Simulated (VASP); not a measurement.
Wanted: the native input for a VASP 6.6.1 run.

| Quantity | Value |
| --- | --- |
| Task | single point |
| Functional | r2SCAN |
| Potentials or basis | VASP PAW PBE potentials, release 64 (Zr_sv, C) |
| Cutoff | 660 eV |
| k mesh | 14 × 14 × 14 |
| Occupations | fermi-dirac, width 0.1 eV |
| Spin | no spin polarisation |
| Dipole correction | no |
| Further INCAR settings | ALGO = Normal; EDIFF = 1e-06; NBANDS = 15 |

ZrC:

```xyz
2
Lattice="0.0000 2.3559 2.3559 2.3559 0.0000 2.3559 2.3559 2.3559 0.0000" Properties=species:S:1:pos:R:3 pbc="T T T"
Zr    2.3559    2.3559    2.3559
C     0.0000    0.0000    0.0000
```

The input as run:

POSCAR

```
ZrC
1.0
    0.0000000000      2.3558979967      2.3558979967
    2.3558979967      0.0000000000      2.3558979967
    2.3558979967      2.3558979967      0.0000000000
Zr C
1 1
Direct
    0.5000000000      0.5000000000      0.5000000000
    0.0000000000      0.0000000000      0.0000000000
```

INCAR.step1

```
PREC     = Accurate       # precision mode
ENCUT    = 660            # plane-wave cutoff, eV
ISMEAR   = -1             # smearing method
SIGMA    = 0.1            # smearing width, eV
LREAL    = False          # projectors in reciprocal space
LASPH    = True           # aspherical terms in the spheres
NELM     = 120            # most SCF steps
NBANDS   = 15             # bands
GGA      = PE             # functional
ALGO     = Normal         # electronic algorithm
EDIFF    = 1E-5           # SCF threshold, eV
LWAVE    = True           # write WAVECAR
LCHARG   = False          # write CHGCAR
GGA_COMPAT= False
```

INCAR.step2

```
PREC     = Accurate       # precision mode
ENCUT    = 660            # plane-wave cutoff, eV
EDIFF    = 1E-6           # SCF threshold, eV
ISMEAR   = -1             # smearing method
SIGMA    = 0.1            # smearing width, eV
LREAL    = False          # projectors in reciprocal space
LASPH    = True           # aspherical terms in the spheres
NELM     = 120            # most SCF steps
ALGO     = Normal         # electronic algorithm
ISIF     = 2              # what is computed and relaxed
LWAVE    = False          # write WAVECAR
LCHARG   = True           # write CHGCAR
METAGGA  = R2SCAN         # meta-GGA
LMIXTAU  = True         
LELF     = True           # ELF
LVHAR    = True         
NBANDS   = 15             # bands
ISTART   = 1            
GGA_COMPAT= False
```

KPOINTS

```
Automatic mesh
0
Gamma
  14 14 14
```

Potentials or basis: VASP PAW PBE potentials, release 64 (Zr_sv, C).

Command:

```sh
$ cat potpaw_PBE.64/Zr_sv/POTCAR potpaw_PBE.64/C/POTCAR > POTCAR
$ cp INCAR.step1 INCAR
$ mpirun -np 1 vasp_std > vasp.out
$ cp INCAR.step2 INCAR
$ mpirun -np 1 vasp_std > vasp.out
```

Results of the run:

```json
{
 "Pressure": "0.1 GPa",
 "Band gap on the k mesh": "zero (bands 8 and 9 overlap by 1.31 eV)"
}
```

Caveat: the PAW data sets were made with another functional, which shifts forces and pressure a little.

Wall time 3.6 min on 1 thread of Intel(R) Xeon(R) Processor (Emerald Rapids) (shared host), peak memory 0.2 GiB.
